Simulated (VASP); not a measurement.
Here is a VASP 6.6.1 calculation.

Contents of INCAR:

```
SYSTEM = TaAl
  ALGO = Normal
  EDIFF = 1E-7
  EDIFFG = -0.04
  ENCUT = 500
  GGA = PE
  GGA_COMPAT = .FALSE.
  IBRION = 2
  ISIF = 3
  ISMEAR = 0
  LASPH = .TRUE.
  LCHARG = .FALSE.
  LREAL = .FALSE.
  LWAVE = .FALSE.
  NELM = 120
  NELMIN = 4
  NSW = 90
  PREC = Accurate
  SIGMA = 0.1
```

File KPOINTS:

```
k-points
0
G
  6 6 6
  0 0 0
```

Contents of POSCAR:

```
TaAl
1.0
    0.0000000000      2.4059160500      2.4059160500
    2.4059160500      0.0000000000      2.4059160500
    2.4059160500      2.4059160500      0.0000000000
Ta Al
1 1
Direct
    0.0000000000      0.0000000000      0.0000000000
    0.5000000000      0.5000000000      0.5000000000
```

Potentials or basis: VASP PAW PBE potentials, release 64 (Ta_pv, Al).

Launch:

```sh
$ cat potpaw_PBE.64/Ta_pv/POTCAR potpaw_PBE.64/Al/POTCAR > POTCAR
$ mpirun -np 1 vasp_std > vasp.out
```

Question: Estimate the space group after relaxing (to 0.1 Å).

Answer: Fm-3m (No. 225).

Question: What does it give for the band gap on the k mesh?

Answer: Zero (bands 7 and 8 overlap by 1.51 eV).

Final structure:
```
Ta Al
1.0
     0.00000    2.64243    2.64243
     2.64243    0.00000    2.64243
     2.64243    2.64243    0.00000
Ta Al
1 1
Direct
  0.00000 0.00000 0.00000
  0.50000 0.50000 0.50000
```

Caveat: the k points lie up to 0.34 Å⁻¹ apart in the final cell, too coarse for converged energies and pressures of a metal; spin-orbit coupling is left out, which moves the levels of the heavy elements.

The PBE cell relaxation behind this (2 atoms in its input) took 28 s (wall time) on one MPI rank of Intel Xeon (Emerald Rapids). The host was shared with other jobs, which can slow a run.
